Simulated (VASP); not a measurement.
Here is a VASP 6.6.1 calculation.

File POSCAR:

```
Ga4PN3
1.0
    3.3901589237      0.0000000000      0.0000000000
    0.0000000000      3.4121613503      4.8021401892
    0.0000000000     -3.4121613503      4.8021401892
N P Ga
3 1 4
Direct
    0.0000000000      0.0013543736      0.0013543736
    0.5000000000     -0.0000742762      0.4984252353
    0.5000000000      0.4984252353     -0.0000742762
    0.0000000000      0.5019644926      0.5019644926
    0.5000000000      0.8764344567      0.8764344567
    0.0000000000      0.9057294705      0.3640087908
    0.0000000000      0.3640087908      0.9057294705
    0.5000000000      0.3521574568      0.3521574568
```

The input INCAR.step1:

```
SYSTEM = Ga4PN3
PREC = Accurate ; ENCUT = 600
ISMEAR = -1 ; SIGMA = 0.02
LREAL = .FALSE. ; LASPH = .TRUE.
NELM = 60 ; GGA = PE
ALGO = Normal ; EDIFF = 1E-4
LWAVE = .TRUE. ; LCHARG = .FALSE.
KPAR = 4
```

INCAR.step2

```
SYSTEM = Ga4PN3
PREC = Accurate ; ENCUT = 600
EDIFF = 1E-7 ; ISMEAR = -1
SIGMA = 0.02 ; LREAL = .FALSE.
LASPH = .TRUE. ; NELM = 60
ALGO = Normal ; ISIF = 3
LWAVE = .FALSE. ; LCHARG = .FALSE.
METAGGA = R2SCAN ; LMIXTAU = .TRUE.
IBRION = 2 ; NSW = 80
EDIFFG = -0.005 ; ISTART = 1
KPAR = 4
```

File KPOINTS:

```
Automatic mesh
0
G
  8 4 4
  0 0 0
```

Potentials or basis: VASP PAW PBE potentials, release 64 (N, P, Ga_d).

The run is started by

```bash
$ cat potpaw_PBE.64/N/POTCAR potpaw_PBE.64/P/POTCAR potpaw_PBE.64/Ga_d/POTCAR > POTCAR
$ cp INCAR.step1 INCAR
$ mpirun -np 4 vasp_std > vasp.out
$ cp INCAR.step2 INCAR
$ mpirun -np 4 vasp_std > vasp.out
```

Q: Estimate the relaxed cell.

A: a = 3.358 Å, b = 5.829 Å, c = 5.829 Å, α = 70.86°, β = 90.00°, γ = 90.00°.

Q: Predict the band gap on the k mesh.

A: 0.14 eV (least direct gap 0.47 eV).

Q: Estimate the relaxed volume.

A: 13.47 Å³/atom.

Forces in eV/Å, atoms in the order of the input:
```
N    0.000  0.000  0.000
N    0.000  0.001 -0.002
N    0.000 -0.001 -0.002
P    0.000  0.000  0.004
Ga   0.000  0.000 -0.001
Ga   0.000  0.000  0.001
Ga   0.000  0.000  0.001
Ga   0.000  0.000 -0.001
```

Caveat: semilocal functionals underestimate gaps, and a narrow one can read as zero; the PAW data sets were made with another functional, which shifts forces and pressure a little. A k mesh can miss the band edges.

Run time: the r2SCAN cell relaxation behind this (8 atoms in its input) took 47 min (wall time) on 4 MPI ranks of virtual AMD Turin. The host was shared, so the time is rough.
